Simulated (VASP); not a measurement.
Input of a VASP 6.6.1 run:

Contents of INCAR:

```
ALGO     = Normal         # electronic algorithm
DIPOL    = 0.5 0.5 0.285
EDIFF    = 1E-6           # SCF threshold, eV
ENCUT    = 400            # plane-wave cutoff, eV
GGA      = PS             # functional
GGA_COMPAT= False        
IDIPOL   = 3            
ISIF     = 2              # what is computed and relaxed
ISMEAR   = 0              # smearing method
IVDW     = 13             # dispersion correction
LASPH    = True           # aspherical terms in the spheres
LCHARG   = False          # write CHGCAR
LDIPOL   = True         
LREAL    = False          # projectors in reciprocal space
LWAVE    = False          # write WAVECAR
NBANDS   = 20             # bands
NELM     = 120            # most SCF steps
NELMDL   = -8           
PREC     = Accurate       # precision mode
SIGMA    = 0.03           # smearing width, eV
```

File KPOINTS:

```
k-points
0
Gamma
  12 12 1
```

The input POSCAR:

```
MoS2
1.0
    3.1251708465      0.0000000000      0.0000000000
   -1.5625854233      2.7064773442      0.0000000000
    0.0000000000      0.0000000000     30.0399999981
S Mo
2 1
Direct
    0.6666666667      0.3333333333      0.2329752647
    0.6666666667      0.3333333333      0.3369315263
    0.3333333333      0.6666666667      0.2849533955
```

Potentials or basis: VASP PAW PBE potentials, release 64 (S, Mo_sv).

Run with:

```bash
$ cat potpaw_PBE.64/S/POTCAR potpaw_PBE.64/Mo_sv/POTCAR > POTCAR
$ mpirun -np 1 vasp_std > vasp.out
```

Task: Estimate the dispersion energy per atom.

Result: -0.171 eV.

Task: What does it give for the band gap on the k mesh?

Result: 1.87 eV.

Forces on the atoms (eV/Å):
```
S    0.000  0.000  0.002
S    0.000  0.000 -0.002
Mo   0.000  0.000  0.000
```

Caveat: the PAW data sets were made with another functional, which shifts forces and pressure a little.

The PBEsol+D4 single point behind this (3 atoms in its input) needed 1.7 min of wall time on one MPI rank of Intel Xeon 8481C. The host was shared, so the time is rough.
